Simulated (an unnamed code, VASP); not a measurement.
# Pd in VASP and in the unnamed code

```
CELL_PARAMETERS angstrom
0.00000 1.92028 1.92028
1.92028 0.00000 1.92028
1.92028 1.92028 0.00000
ATOMIC_POSITIONS crystal
Pd 0.00000 0.00000 0.00000
```

Alike in both runs: task single point; functional LDA; k mesh 14 × 14 × 14; occupations fermi-dirac, width 0.05 eV; collinear spin.

|  | VASP | unnamed code |
| --- | --- | --- |
| version | VASP 6.6.1 | unnamed code |
| potentials or method | VASP PAW LDA potentials, release 64 (Pd), cutoff 520 eV | plane waves (800 eV) with PAW, scalar-relativistic |
| valence electrons in the cell | 10 | 18 |

|  | VASP | unnamed code | unnamed code less VASP |
| --- | --- | --- | --- |
| pressure (GPa) | 0.3 | -0.1 | -0.32 |
| net moment per atom (μB) | 0.00 | 0.00 | 0.000 |

LDA's correlation is that of Perdew and Zunger in VASP and of Perdew and Wang (1992) in the unnamed code. VASP's potentials hold 10 valence electrons a cell and the unnamed code's 18, so a difference there can come from the potentials and not from the codes. The unnamed code's warnings: seeded moment not kept.

How long it took:

|  | VASP | unnamed code |
| --- | --- | --- |
| wall time | not given | 8.5 s |
| run on | 1 core | 2 threads |
| processor | Intel Xeon Platinum 8375C (Ice Lake) | Arm Neoverse V1 |
| launch command | `mpirun -np 1 vasp_std > vasp.out` | `dft run input.yaml --threads 2 --pin off --max-ram 5120MiB --backend cpu --events-out ev --progress --plain --runs-dir out` |

Each time is that of a single run on a host shared with other jobs, which can slow it. A time includes anything else that the run computed. The unnamed code was a development build.
